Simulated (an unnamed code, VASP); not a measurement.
## Two plane-wave programs on CsNa4Mg3

```
CELL_PARAMETERS angstrom
3.47262 0.00000 0.00000
0.00000 5.56785 0.00000
0.00000 0.00000 15.05277
ATOMIC_POSITIONS crystal
Cs 0.50000 0.50000 0.50000
Na 0.50000 0.00000 0.10616
Na 0.50000 0.00000 0.89384
Na 0.50000 0.50000 0.22649
Na 0.50000 0.50000 0.77351
Mg 0.00000 0.50000 0.00000
Mg 0.00000 0.00000 0.31248
Mg 0.00000 0.00000 0.68752
```

Change from the starting cell: species swapped into the AlCr3B4 type (Pmmm, No. 47).

Alike in both runs: functional PBE; k mesh 10 × 6 × 2; occupations gaussian, width 0.1 eV; no spin polarisation.

The unnamed code relaxed the structure, and its values are those at the end. VASP's run is a single point on that final structure, the one shown.

|  | VASP | unnamed code |
| --- | --- | --- |
| version | VASP 6.6.1 | unnamed code |
| potentials or method | VASP PAW PBE potentials, release 64 (Cs_sv, Na_pv, Mg) | scalar-relativistic, plane waves, PAW |
| plane-wave cutoff (eV) | 520 | 420 |
| valence electrons in the cell | 43 | 75 |

```tsv
	VASP	unnamed code	unnamed code less VASP
gap on the k mesh at the Fermi level (eV)	none	none	-
pressure (GPa)	0.0	0.0	0.00
```

A gap of «none» marks a metal or a gap that the smearing closes. VASP's potentials hold 43 valence electrons a cell and the unnamed code's 75, so a difference there can come from the potentials and not from the codes.

Spin-orbit coupling is off throughout.

How long it took:

|  | unnamed code | VASP |
| --- | --- | --- |
| wall time | 126 s | not given |
| run on | 1 thread | 1 core |
| processor | Intel Xeon 6975P-C (Granite Rapids) | Intel Xeon Platinum 8488C (Sapphire Rapids) |
| launch command | `dft run input.yaml --threads 1 --pin off --max-ram 2560MiB --backend cpu --events-out ev --progress --plain --runs-dir out` | `mpirun -np 1 vasp_std > vasp.out` |

Each time is that of a single run on a shared host, so it is rough. The unnamed code's time covers its whole relaxation, of 5 steps. The unnamed code was a development build. These times show the scale of the cost.
